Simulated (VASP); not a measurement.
# BiMo3 in VASP: notebook

BiMo3 is run at these levels: PBE; tasks: single point.

All numbers are computed with VASP 6.6.1; they aren't measurements. Logs are shortened: lines on timing, memory, paths and dates and some standing lists are left out, and cuts for length are marked.

**1. The cell of the first run**

Symmetry: P4/mmm, No. 123, tetragonal system. Conventional cell: a = 2.818 Å, b = 2.818 Å, c = 10.780 Å, α = 90.00°, β = 90.00°, γ = 90.00°. Within 3.7 Å of Bi (site symmetry 4/mmm) lie 4 Bi at 2.82 Å and 2 Mo at 3.02 Å. Within 3.1 Å of Mo (site symmetry 4mm) lie 5 Mo at 2.37 to 2.82 Å and 1 Bi at 3.02 Å. Within 3.1 Å of Mo (site symmetry 4/mmm) lie 6 Mo at 2.37 to 2.82 Å.

The cell was generated, and may not be a known phase.

**2. Single point, PBE**

Input file INCAR:

```
ALGO = Normal ; EDIFF = 1E-6
ENCUT = 500 ; GGA = PE
GGA_COMPAT = F ; ISIF = 2
ISMEAR = 0 ; LASPH = T
LCHARG = T ; LELF = T
LREAL = F ; LVHAR = T
LWAVE = F ; NBANDS = 36
NELM = 120 ; PREC = Accurate
SIGMA = 0.2
```

Input file KPOINTS:

```
k-points
0
Gamma
  7 7 2
```

Input file POSCAR:

```
BiMo3
1.0
    2.8177970332      0.0000000000      0.0000000000
    0.0000000000      2.8177970332      0.0000000000
    0.0000000000      0.0000000000     10.7796246773
Bi Mo
1 3
Direct
    0.0000000000      0.0000000000      0.0000000000
    0.0000000000      0.0000000000      0.2804516297
    0.0000000000      0.0000000000      0.5000000000
    0.0000000000      0.0000000000      0.7195483703
```

Potentials or basis: VASP PAW PBE potentials, release 64 (Bi_d, Mo_sv).

The run is started by

```sh
> cat potpaw_PBE.64/Bi_d/POTCAR potpaw_PBE.64/Mo_sv/POTCAR > POTCAR
> mpirun -np 1 vasp_std > vasp.out
```

OUTCAR:

```text
EDIFF = 1E-6
   ENCUT = 500
   GGA = PE
   ISIF = 2
   ISMEAR = 0
   LASPH = T
   LREAL = F
   NELM = 120
   PREC = Accurate

 ion  position               nearest neighbor table
   1  0.000  0.000  0.000-   2 3.02   4 3.02
   2  0.000  0.000  0.280-   3 2.37   1 3.02
   3  0.000  0.000  0.500-   2 2.37   4 2.37
   4  0.000  0.000  0.720-   3 2.37   1 3.02

  LATTYP: Found a simple tetragonal cell.
 ALAT       =     2.8177970332
 C/A-ratio  =     3.8255504390

  Lattice vectors:

 A1 = (   2.8177970332,   0.0000000000,   0.0000000000)
 A2 = (   0.0000000000,   2.8177970332,   0.0000000000)
 A3 = (   0.0000000000,   0.0000000000,  10.7796246773)

Analysis of symmetry for initial positions (statically):
=====================================================================
 Subroutine PRICEL returns:
 Original cell was already a primitive cell.

 Routine SETGRP: Setting up the symmetry group for a
 simple tetragonal supercell.

 Subroutine GETGRP returns: Found 16 space group operations
 (whereof 16 operations were pure point group operations)
 out of a pool of 16 trial point group operations.

The static configuration has the point symmetry D_4h.

Analysis of symmetry for dynamics (positions and initial velocities):
=====================================================================
 Subroutine PRICEL returns:
 Original cell was already a primitive cell.

 Routine SETGRP: Setting up the symmetry group for a
 simple tetragonal supercell.

 Subroutine GETGRP returns: Found 16 space group operations
 (whereof 16 operations were pure point group operations)
 out of a pool of 16 trial point group operations.

The dynamic configuration has the point symmetry D_4h.

 Subroutine INISYM returns: Found 16 space group operations
 (whereof 16 operations are pure point group operations),
 and found     1 'primitive' translations

----------------------------------------------------------------------------------------

                                     Primitive cell

  volume of cell :      85.5900

  direct lattice vectors                    reciprocal lattice vectors
     2.817797033  0.000000000  0.000000000     0.354887165  0.000000000  0.000000000
     0.000000000  2.817797033  0.000000000     0.000000000  0.354887165  0.000000000
     0.000000000  0.000000000 10.779624677     0.000000000  0.000000000  0.092767608

  length of vectors
     2.817797033  2.817797033 10.779624677     0.354887165  0.354887165  0.092767608

  position of ions in fractional coordinates (direct lattice)
     0.000000000  0.000000000  0.000000000
     0.000000000  0.000000000  0.280451630
     0.000000000  0.000000000  0.500000000
     0.000000000  0.000000000  0.719548370

  ion indices of the primitive-cell ions
   primitive index   ion index
                 1           1
                 2           2
                 3           3
                 4           4

----------------------------------------------------------------------------------------

 KPOINTS: k-points

Automatic generation of k-mesh.
 Grid dimensions read from file:
 generate k-points for:    7    7    2

 Generating k-lattice:

  Cartesian coordinates                     Fractional coordinates (reciprocal lattice)
     0.050698166  0.000000000  0.000000000     0.142857143  0.000000000  0.000000000
     0.000000000  0.050698166  0.000000000     0.000000000  0.142857143  0.000000000
     0.000000000  0.000000000  0.046383804     0.000000000  0.000000000  0.500000000

  Length of vectors
     0.050698166  0.050698166  0.046383804

  Shift w.r.t. Gamma in fractional coordinates (k-lattice)
     0.000000000  0.000000000  0.000000000

 Subroutine IBZKPT returns following result:
 ===========================================

 Found     20 irreducible k-points:

 Following reciprocal coordinates:
            Coordinates               Weight
  0.000000  0.000000  0.000000      1.000000
  0.142857  0.000000  0.000000      4.000000
  0.285714  0.000000  0.000000      4.000000
  0.428571  0.000000  0.000000      4.000000
  0.142857  0.142857  0.000000      4.000000
  0.285714  0.142857  0.000000      8.000000
[... 12 lines left out ...]
  0.428571  0.285714  0.500000      8.000000
  0.428571  0.428571  0.500000      4.000000
   k-points           NKPTS =     20   k-points in BZ     NKDIM =     20   number of bands    NBANDS=     36
   number of dos      NEDOS =    301   number of ions     NIONS =      4
   total plane-waves  NPLWV =  46080
   dimension x,y,z NGX =    24 NGY =   24 NGZ =   80
   dimension x,y,z NGXF=    48 NGYF=   48 NGZF=  160
   ions per type =               1   3
   NGX,Y,Z   is equivalent  to a cutoff of  14.16, 14.16, 12.34 a.u.
   NGXF,Y,Z  is equivalent  to a cutoff of  28.32, 28.32, 24.68 a.u.
 SYSTEM =  unknown system
   PREC   = accura    normal or accurate (medium, high low for compatibility)
   ISTART =      0    job   : 0-new  1-cont  2-samecut
   ICHARG =      2    charge: 1-file 2-atom 10-const
   ISPIN  =      1    spin polarized calculation?
   LNONCOLLINEAR =      F non collinear calculations
   LSORBIT =      F    spin-orbit coupling
   LASPH  =      T    aspherical Exc in radial PAW
   ENCUT  =  500.0 eV  36.75 Ry    6.06 a.u.   5.14  5.14 19.65*2*pi/ulx,y,z
   NELM   =    120;   NELMIN=  2; NELMDL= -5     # of ELM steps
   EDIFF  = 0.1E-05   stopping-criterion for ELM
   LREAL  =      F    real-space projection
   EDIFFG = 0.1E-04   stopping-criterion for IOM
   NSW    =      0    number of steps for IOM
   IBRION =     -1    ionic relax: 0-MD 1-quasi-New 2-CG
   NFREE  =      0    steps in history (QN), initial steepest desc. (CG)
   ISIF   =      2    stress and relaxation
   ISYM   =      2    0-nonsym 1-usesym 2-fastsym
   POTIM  = 0.5000    time-step for ionic-motion
   TEBEG  =    0.0;   TEEND  =   0.0 temperature during run
   PSTRESS=    0.0 pullay stress
   NELECT =      57.0000    total number of electrons
   NUPDOWN=      -1.0000    fix difference up-down
   EMIN   =  10.00;   EMAX   =-10.00  energy-range for DOS
   EFERMI =   0.00;   METHOD = LEGACY
   ISMEAR =     0;   SIGMA  =   0.20  broadening in eV -4-tet -1-fermi 0-gaus
   EFERMI_NEDOS =   21; number of points for ismear=-14 and -15
   IALGO  =     38    algorithm
   IMIX   =      4    mixing-type and parameters
     AMIX     =   0.40;   BMIX     =  1.00
     AMIX_MAG =   1.60;   BMIX_MAG =  1.00
  volume/ion in A,a.u.               =      21.40       144.40
  Fermi-wavevector in a.u.,A,eV,Ry     =   1.429636  2.701620 27.808385  2.043859
  Thomas-Fermi vector in A             =   2.549568
   LORBIT       =      0    0 simple, 1 ext, 2 COOP (PROOUT), +10 PAW based schemes
   GGA     = PE    functional components
   LHFCALC =     F    Hartree Fock is set to
   AEXX    =    0.0000 exact exchange contribution
   IVDW    =     0    specifies the selected vdW correction
   LEPSILON=     F    determine dielectric tensor
   LRPA    =     F    only Hartree local field effects (RPA)
 non-spin polarized calculation
 Gauss-broadening in eV      SIGMA  =   0.20
  energy-cutoff  :      500.00
  volume of cell :       85.59
 maximum number of plane-waves:      2192
 NGX is ok and might be reduce to    24
   NGX = 11   NGY = 11   NGZ = 39

 number of electron      57.0000010 magnetization

 Free energy of the ion-electron system (eV)
  ---------------------------------------------------
  ext. energy  EPLUGINS =         0.00000000
  ---------------------------------------------------
  free energy    TOTEN  =       -31.19463991 eV

  energy without entropy =      -31.12421773  energy(sigma->0) =      -31.15942882

 E-fermi :   9.3176     XC(G=0): -11.6367

 val. band max:        9.2951805293   @ k =   0.2857   0.2857   0.5000
 cond. band min:       9.3378701962   @ k =   0.4286   0.0000   0.5000
 fundamental gap:      0.0426896669
 Fermi energy:         9.3176079329

 k-point     1 :       0.0000    0.0000    0.0000
  band No.  band energies     occupation
      1     -51.7055      2.00000
      2     -51.6067      2.00000
      3     -51.2879      2.00000
      4     -26.7318      2.00000
      5     -25.8158      2.00000
      6     -25.3373      2.00000
[... 28 lines left out ...]
     35      12.7868      0.00000
     36      12.7891      0.00000

 k-point     2 :       0.1429    0.0000    0.0000
  band No.  band energies     occupation
      1     -51.6907      2.00000
      2     -51.5923      2.00000
      3     -51.2737      2.00000
      4     -26.7138      2.00000
      5     -25.8012      2.00000
      6     -25.4799      2.00000
[... 28 lines left out ...]
     35      12.0973      0.00000
     36      12.3260      0.00000

 k-point     3 :       0.2857    0.0000    0.0000
  band No.  band energies     occupation
      1     -51.6571      2.00000
      2     -51.5597      2.00000
      3     -51.2415      2.00000
      4     -26.6731      2.00000
      5     -25.7932      2.00000
      6     -25.7668      2.00000
[... 28 lines left out ...]
     35      11.2683      0.00000
     36      11.8742      0.00000

 k-point     4 :       0.4286    0.0000    0.0000
  band No.  band energies     occupation
      1     -51.6301      2.00000
      2     -51.5334      2.00000
      3     -51.2156      2.00000
      4     -26.6401      2.00000
      5     -26.0343      2.00000
      6     -25.9377      2.00000
[... 28 lines left out ...]
     35      12.8358      0.00000
     36      13.0387      0.00000

 k-point     5 :       0.1429    0.1429    0.0000
  band No.  band energies     occupation
      1     -51.6759      2.00000
      2     -51.5779      2.00000
      3     -51.2595      2.00000
      4     -26.6960      2.00000
      5     -25.7868      2.00000
      6     -25.4719      2.00000
[... 499 lines left out ...]
 k-point    18 :       0.2857    0.2857    0.5000
  band No.  band energies     occupation
      1     -51.6096      2.00000
      2     -51.5135      2.00000
      3     -51.1958      2.00000
      4     -26.6173      2.00000
      5     -25.7506      2.00000
      6     -25.7329      2.00000
[... 28 lines left out ...]
     35      10.8750      0.00000
     36      11.8903      0.00000

 k-point    19 :       0.4286    0.2857    0.5000
  band No.  band energies     occupation
      1     -51.5830      2.00000
      2     -51.4876      2.00000
      3     -51.1702      2.00000
      4     -26.5857      2.00000
      5     -25.9774      2.00000
      6     -25.8843      2.00000
[... 28 lines left out ...]
     35      12.2195      0.00000
     36      12.3103      0.00000

 k-point    20 :       0.4286    0.4286    0.5000
  band No.  band energies     occupation
      1     -51.5567      2.00000
      2     -51.4620      2.00000
      3     -51.1449      2.00000
      4     -26.5549      2.00000
      5     -25.9469      2.00000
      6     -25.9438      2.00000
[... 28 lines left out ...]
     35      13.2702      0.00000
     36      13.3043      0.00000

------------------------ aborting loop because EDIFF is reached ----------------------------------------

  FORCE on cell =-STRESS in cart. coord.  units (eV):
  Direction    XX          YY          ZZ          XY          YZ          ZX
  --------------------------------------------------------------------------------------
  -------------------------------------------------------------------------------------
  Total        0.0902795      0.0902795      0.2471980      0.0000000      0.0000000     -0.0000000
  in kB        1.6899616      1.6899616      4.6273523      0.0000000      0.0000000     -0.0000000
  external PRESSURE =       2.6690918 kB  Pullay stress =       0.0000000 kB

 VOLUME and BASIS-vectors are now :
 -----------------------------------------------------------------------------
  energy-cutoff  :      500.00
  volume of cell :       85.59
      direct lattice vectors                 reciprocal lattice vectors
     2.817797033  0.000000000  0.000000000     0.354887165  0.000000000  0.000000000
     0.000000000  2.817797033  0.000000000     0.000000000  0.354887165  0.000000000
     0.000000000  0.000000000 10.779624677     0.000000000  0.000000000  0.092767608

 POSITION                                       TOTAL-FORCE (eV/Angst)
 -----------------------------------------------------------------------------------
      0.00000      0.00000      0.00000         0.000000      0.000000      0.000000
      0.00000      0.00000      3.02316         0.000000      0.000000     -0.054164
      0.00000      0.00000      5.38981         0.000000      0.000000      0.000000
      0.00000      0.00000      7.75646        -0.000000      0.000000      0.054164
 -----------------------------------------------------------------------------------
    total drift:                                0.000000      0.000000      0.000000

  FREE ENERGIE OF THE ION-ELECTRON SYSTEM (eV)
  ---------------------------------------------------
  free  energy   TOTEN  =       -31.1946399126 eV

  energy  without entropy=      -31.1242177308  energy(sigma->0) =      -31.15942882
```

Wall time 73 s (1 thread of Intel Xeon (Emerald Rapids), shared host); peak memory 0.22 GiB.

Results:

```
Free energy            : -31.1946 eV
Pressure               : 0.3 GPa
Largest force          : 0.054 eV/Å
Band gap on the k mesh : zero (an odd number of electrons rules out a gap without spin polarisation)
```

Forces in eV/Å, atoms in the order of the input:
```
Bi   0.000  0.000  0.000
Mo   0.000  0.000 -0.054
Mo   0.000  0.000  0.000
Mo   0.000  0.000  0.054
```

Stress tensor (GPa, compression positive):
```
0.17 0.00 0.00
0.00 0.17 0.00
0.00 0.00 0.46
```

Caveat: spin-orbit coupling is left out, which moves the levels of the heavy elements.

**3. Single point, PBE**

This run uses another cell than the first one, of 18.54 Å³/atom.

Input file INCAR:

```
SYSTEM = BiMo3
ALGO     = Normal         ! electronic algorithm
EDIFF    = 1E-6           ! SCF threshold, eV
ENCUT    = 500            ! plane-wave cutoff, eV
GGA      = PE             ! functional
GGA_COMPAT= .False.      
ISIF     = 2              ! what is computed and relaxed
ISMEAR   = 0              ! smearing method
LASPH    = .True.         ! aspherical terms in the spheres
LCHARG   = .False.        ! write CHGCAR
LREAL    = .False.        ! projectors in reciprocal space
LWAVE    = .False.        ! write WAVECAR
NBANDS   = 36             ! bands
NELM     = 120            ! most SCF steps
PREC     = Accurate       ! precision mode
SIGMA    = 0.2            ! smearing width, eV
```

Input file KPOINTS:

```
k-points
0
Gamma
  5 5 3
  0 0 0
```

Input file POSCAR:

```
BiMo3
1.0
    3.1807126281      0.0000000000      0.0000000000
    0.0000000000      3.1807126281      0.0000000000
    0.0000000000      0.0000000000      7.3319411669
Bi Mo
1 3
Direct
    0.0000000000      0.0000000000      0.9066889311
    0.5000000000      0.5000000000      0.2003003209
    0.5000000000      0.5000000000      0.6131928392
    0.0000000000      0.0000000000      0.4066846187
```

Potentials or basis: VASP PAW PBE potentials, release 64 (Bi_d, Mo_sv).

The run is started by

```sh
> cat potpaw_PBE.64/Bi_d/POTCAR potpaw_PBE.64/Mo_sv/POTCAR > POTCAR
> mpirun -np 1 vasp_std > vasp.out
```

Wall time 55 s (1 thread of Intel Xeon 8481C, shared host); peak memory 0.18 GiB.

The run converged. Its results:

- Free energy: -34.7389 eV
- Pressure: 0.3 GPa
- Largest force: 0.011 eV/Å
- Band gap on the k mesh: zero (an odd number of electrons rules out a gap without spin polarisation)

Forces in eV/Å, atoms in the order of the input:
```
Bi   0.000  0.000  0.001
Mo   0.000  0.000 -0.011
Mo   0.000  0.000  0.008
Mo   0.000  0.000  0.002
```

Levels at points of the mesh, in eV from the Fermi level:
```csv
k point,band 25,band 26,band 27,band 28,band 29,band 30,band 31,band 32
"(0.00, 0.00, 0.00)",-0.95,-0.83,-0.81,-0.72,-0.72,0.51,1.16,1.90
```

Caveat: the k points lie up to 0.40 Å⁻¹ apart, too coarse for converged energies and pressures of a metal; spin-orbit coupling is left out, which moves the levels of the heavy elements.

The gap in the log of VASP goes by the Fermi energy; the results here count the filled bands.